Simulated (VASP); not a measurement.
# ThH (Fm-3m) in VASP: further runs, part 2 of 2

VASP 6.6.1.

### 3 Single point, PBEsol (21.45 Å³/atom)

This run uses another cell than the first one, of 21.45 Å³/atom.

Input file INCAR:

```
PREC = Accurate
ENCUT = 500
EDIFF = 1E-6
ISMEAR = 0
SIGMA = 0.05
LREAL = False
LASPH = True
NELM = 200
ALGO = Normal
ISIF = 2
LWAVE = False
LCHARG = False
GGA = PS
NBANDS = 14
GGA_COMPAT = False
LMAXMIX = 6
```

Input file KPOINTS:

```
regular mesh
0
Gamma
  6 6 6
```

Input file POSCAR:

```
ThH
1.0
    0.0000000000      2.7785020310      2.7785020310
    2.7785020310      0.0000000000      2.7785020310
    2.7785020310      2.7785020310      0.0000000000
Th H
1 1
Direct
    0.5000000000      0.5000000000      0.5000000000
    0.0000000000      0.0000000000      0.0000000000
```

Potentials or basis: VASP PAW PBE potentials, release 64 (Th, H).

The run is started by

```sh
> cat potpaw_PBE.64/Th/POTCAR potpaw_PBE.64/H/POTCAR > POTCAR
> mpirun -np 1 vasp_std > vasp.out
```

OUTCAR:

```text
PREC = Accurate
   ENCUT = 500
   EDIFF = 1E-6
   ISMEAR = 0
   LREAL = False
   LASPH = True
   NELM = 200
   ISIF = 2
   GGA = PS

 ion  position               nearest neighbor table
   1  0.500  0.500  0.500-
   2  0.000  0.000  0.000-

  LATTYP: Found a face centered cubic cell.
 ALAT       =     5.5570040620

  Lattice vectors:

 A1 = (   0.0000000000,   2.7785020310,   2.7785020310)
 A2 = (   2.7785020310,   0.0000000000,   2.7785020310)
 A3 = (   2.7785020310,   2.7785020310,   0.0000000000)

Analysis of symmetry for initial positions (statically):
=====================================================================
 Subroutine PRICEL returns:
 Original cell was already a primitive cell.

 Routine SETGRP: Setting up the symmetry group for a
 face centered cubic supercell.

 Subroutine GETGRP returns: Found 48 space group operations
 (whereof 48 operations were pure point group operations)
 out of a pool of 48 trial point group operations.

The static configuration has the point symmetry O_h .

Analysis of symmetry for dynamics (positions and initial velocities):
=====================================================================
 Subroutine PRICEL returns:
 Original cell was already a primitive cell.

 Routine SETGRP: Setting up the symmetry group for a
 face centered cubic supercell.

 Subroutine GETGRP returns: Found 48 space group operations
 (whereof 48 operations were pure point group operations)
 out of a pool of 48 trial point group operations.

The dynamic configuration has the point symmetry O_h .

 Subroutine INISYM returns: Found 48 space group operations
 (whereof 48 operations are pure point group operations),
 and found     1 'primitive' translations

----------------------------------------------------------------------------------------

                                     Primitive cell

  volume of cell :      42.9005

  direct lattice vectors                    reciprocal lattice vectors
     0.000000000  2.778502031  2.778502031    -0.179953081  0.179953081  0.179953081
     2.778502031  0.000000000  2.778502031     0.179953081 -0.179953081  0.179953081
     2.778502031  2.778502031  0.000000000     0.179953081  0.179953081 -0.179953081

  length of vectors
     3.929395255  3.929395255  3.929395255     0.311687879  0.311687879  0.311687879

  position of ions in fractional coordinates (direct lattice)
     0.500000000  0.500000000  0.500000000
     0.000000000  0.000000000  0.000000000

  ion indices of the primitive-cell ions
   primitive index   ion index
                 1           1
                 2           2

----------------------------------------------------------------------------------------

 KPOINTS: regular mesh

Automatic generation of k-mesh.
 Grid dimensions read from file:
 generate k-points for:    6    6    6

 Generating k-lattice:

  Cartesian coordinates                     Fractional coordinates (reciprocal lattice)
    -0.029992180  0.029992180  0.029992180     0.166666667  0.000000000  0.000000000
     0.029992180 -0.029992180  0.029992180     0.000000000  0.166666667  0.000000000
     0.029992180  0.029992180 -0.029992180     0.000000000  0.000000000  0.166666667

  Length of vectors
     0.051947980  0.051947980  0.051947980

  Shift w.r.t. Gamma in fractional coordinates (k-lattice)
     0.000000000  0.000000000  0.000000000

 Subroutine IBZKPT returns following result:
 ===========================================

 Found     16 irreducible k-points:

 Following reciprocal coordinates:
            Coordinates               Weight
  0.000000  0.000000  0.000000      1.000000
  0.166667  0.000000  0.000000      8.000000
  0.333333  0.000000  0.000000      8.000000
  0.500000  0.000000  0.000000      4.000000
  0.166667  0.166667  0.000000      6.000000
  0.333333  0.166667  0.000000     24.000000
[... 8 lines left out ...]
 -0.333333  0.333333  0.166667     24.000000
 -0.333333  0.500000  0.166667     12.000000
   k-points           NKPTS =     16   k-points in BZ     NKDIM =     16   number of bands    NBANDS=     14
   number of dos      NEDOS =    301   number of ions     NIONS =      2
   total plane-waves  NPLWV =  27000
   dimension x,y,z NGX =    30 NGY =   30 NGZ =   30
   dimension x,y,z NGXF=    60 NGYF=   60 NGZF=   60
   ions per type =               1   1
   NGX,Y,Z   is equivalent  to a cutoff of  12.69, 12.69, 12.69 a.u.
   NGXF,Y,Z  is equivalent  to a cutoff of  25.38, 25.38, 25.38 a.u.
 SYSTEM =  unknown system
   PREC   = accura    normal or accurate (medium, high low for compatibility)
   ISTART =      0    job   : 0-new  1-cont  2-samecut
   ICHARG =      2    charge: 1-file 2-atom 10-const
   ISPIN  =      1    spin polarized calculation?
   LNONCOLLINEAR =      F non collinear calculations
   LSORBIT =      F    spin-orbit coupling
   LASPH  =      T    aspherical Exc in radial PAW
   ENCUT  =  500.0 eV  36.75 Ry    6.06 a.u.   7.16  7.16  7.16*2*pi/ulx,y,z
   NELM   =    200;   NELMIN=  2; NELMDL= -5     # of ELM steps
   EDIFF  = 0.1E-05   stopping-criterion for ELM
   LREAL  =      F    real-space projection
   EDIFFG = 0.1E-04   stopping-criterion for IOM
   NSW    =      0    number of steps for IOM
   IBRION =     -1    ionic relax: 0-MD 1-quasi-New 2-CG
   NFREE  =      0    steps in history (QN), initial steepest desc. (CG)
   ISIF   =      2    stress and relaxation
   ISYM   =      2    0-nonsym 1-usesym 2-fastsym
   POTIM  = 0.5000    time-step for ionic-motion
   TEBEG  =    0.0;   TEEND  =   0.0 temperature during run
   PSTRESS=    0.0 pullay stress
   NELECT =      13.0000    total number of electrons
   NUPDOWN=      -1.0000    fix difference up-down
   EMIN   =  10.00;   EMAX   =-10.00  energy-range for DOS
[... 5 lines left out ...]
     AMIX     =   0.40;   BMIX     =  1.00
     AMIX_MAG =   1.60;   BMIX_MAG =  1.00
  volume/ion in A,a.u.               =      21.45       144.75
  Fermi-wavevector in a.u.,A,eV,Ry     =   1.099601  2.077945 16.451116  1.209123
  Thomas-Fermi vector in A             =   2.235999
   LORBIT       =      0    0 simple, 1 ext, 2 COOP (PROOUT), +10 PAW based schemes
   GGA     = PS    functional components
   LHFCALC =     F    Hartree Fock is set to
   AEXX    =    0.0000 exact exchange contribution
   IVDW    =     0    specifies the selected vdW correction
   LEPSILON=     F    determine dielectric tensor
   LRPA    =     F    only Hartree local field effects (RPA)
 non-spin polarized calculation
 Gauss-broadening in eV      SIGMA  =   0.05
  energy-cutoff  :      500.00
  volume of cell :       42.90
 maximum number of plane-waves:      1113
 NGX is ok and might be reduce to    30
   NGX = 15   NGY = 15   NGZ = 15

 number of electron      12.9999999 magnetization

 Free energy of the ion-electron system (eV)
  ---------------------------------------------------
  ext. energy  EPLUGINS =         0.00000000
  ---------------------------------------------------
  free energy    TOTEN  =       -11.54935565 eV

  energy without entropy =      -11.54868964  energy(sigma->0) =      -11.54902265

 E-fermi :   5.8237     XC(G=0): -10.1355

 val. band max:        5.7331139194   @ k =  -0.3333   0.1667   0.0000
 cond. band min:       5.8549964923   @ k =   0.1667   0.1667   0.0000
 fundamental gap:      0.1218825729
 Fermi energy:         5.8236839653

 k-point     1 :       0.0000    0.0000    0.0000
  band No.  band energies     occupation
      1     -34.4458      2.00000
      2     -11.7394      2.00000
      3     -11.7394      2.00000
      4     -11.7394      2.00000
      5      -0.9713      2.00000
      6       6.4758      0.00000
      7       6.6031      0.00000
      8       6.6031      0.00000
      9       6.6031      0.00000
     10       7.0131      0.00000
     11       7.0131      0.00000
     12       7.0131      0.00000
     13       8.2099      0.00000
     14       8.2099      0.00000
[... 239 lines left out ...]
 k-point    16 :      -0.3333    0.5000    0.1667
  band No.  band energies     occupation
      1     -34.3569      2.00000
      2     -12.5639      2.00000
      3     -12.2711      2.00000
      4     -12.1422      2.00000
      5       0.6913      2.00000
      6       4.6973      2.00000
      7       6.3041      0.00000
      8       6.3705      0.00000
      9       7.2776      0.00000
     10       7.3259      0.00000
     11       7.8331      0.00000
     12       7.8818      0.00000
     13       7.9589      0.00000
     14       8.2291      0.00000

------------------------ aborting loop because EDIFF is reached ----------------------------------------

  FORCE on cell =-STRESS in cart. coord.  units (eV):
  Direction    XX          YY          ZZ          XY          YZ          ZX
  --------------------------------------------------------------------------------------
  -------------------------------------------------------------------------------------
  Total       -3.7803142     -3.7803142     -3.7803142      0.0000000     -0.0000000      0.0000000
  in kB     -141.1810246   -141.1810246   -141.1810246      0.0000000     -0.0000000      0.0000000
  external PRESSURE =    -141.1810246 kB  Pullay stress =       0.0000000 kB

 VOLUME and BASIS-vectors are now :
 -----------------------------------------------------------------------------
  energy-cutoff  :      500.00
  volume of cell :       42.90
      direct lattice vectors                 reciprocal lattice vectors
     0.000000000  2.778502031  2.778502031    -0.179953081  0.179953081  0.179953081
     2.778502031  0.000000000  2.778502031     0.179953081 -0.179953081  0.179953081
     2.778502031  2.778502031  0.000000000     0.179953081  0.179953081 -0.179953081

 POSITION                                       TOTAL-FORCE (eV/Angst)
 -----------------------------------------------------------------------------------
      2.77850      2.77850      2.77850         0.000000      0.000000      0.000000
      0.00000      0.00000      0.00000        -0.000000     -0.000000     -0.000000
 -----------------------------------------------------------------------------------
    total drift:                               -0.000000     -0.000000      0.000000

  FREE ENERGIE OF THE ION-ELECTRON SYSTEM (eV)
  ---------------------------------------------------
  free  energy   TOTEN  =       -11.5493556469 eV

  energy  without entropy=      -11.5486896434  energy(sigma->0) =      -11.54902265
```

stdout:

```text
POSCAR found type information on POSCAR ThH
 POSCAR found :  2 types and       2 ions
 scaLAPACK will be used
 -----------------------------------------------------------------------------
|                                                                             |
|                                                                             |
|     You enforced a specific xc type in the INCAR file but a different       |
|     I HOPE YOU KNOW WHAT YOU ARE DOING!                                     |
|                                                                             |
 -----------------------------------------------------------------------------

 LDA part: xc-table for (Slater+PW92), standard interpolation
 POSCAR, INCAR and KPOINTS ok, starting setup
 FFT: planning ... GRIDC
 FFT: planning ... GRID_SOFT
 FFT: planning ... GRID
 WAVECAR not read
 entering main loop
```

Wall time 11 s (1 thread of AMD EPYC 7R13 (Zen 3), shared host); peak memory 0.15 GiB.

Results:

```yaml
Free_energy: -11.5494 eV
Pressure: -14.1 GPa
Band_gap_on_the_k_mesh: zero (an odd number of electrons rules out a gap without spin polarisation)
```

Levels at points of the mesh, in eV from the Fermi level:
```csv
k point,band 3,band 4,band 5,band 6,band 7,band 8,band 9,band 10
"(0.00, 0.00, 0.00)",-17.56,-17.56,-6.79,0.65,0.78,0.78,0.78,1.19
"(0.50, 0.00, 0.00)",-17.70,-17.70,-3.56,-2.87,0.32,0.32,0.98,1.36
"(0.50, 0.50, 0.00)",-17.94,-17.94,-5.68,-1.86,1.31,1.36,1.36,1.51
```

Caveat: the cell stands under tension; the PAW data sets were made with another functional, which shifts forces and pressure a little; spin-orbit coupling is left out, which moves the levels of the heavy elements; an odd number of electrons without spin polarisation forces a metal; a magnetic or distorted state may lie lower.

The gap in the log of VASP goes by the Fermi energy; the results here count the filled bands.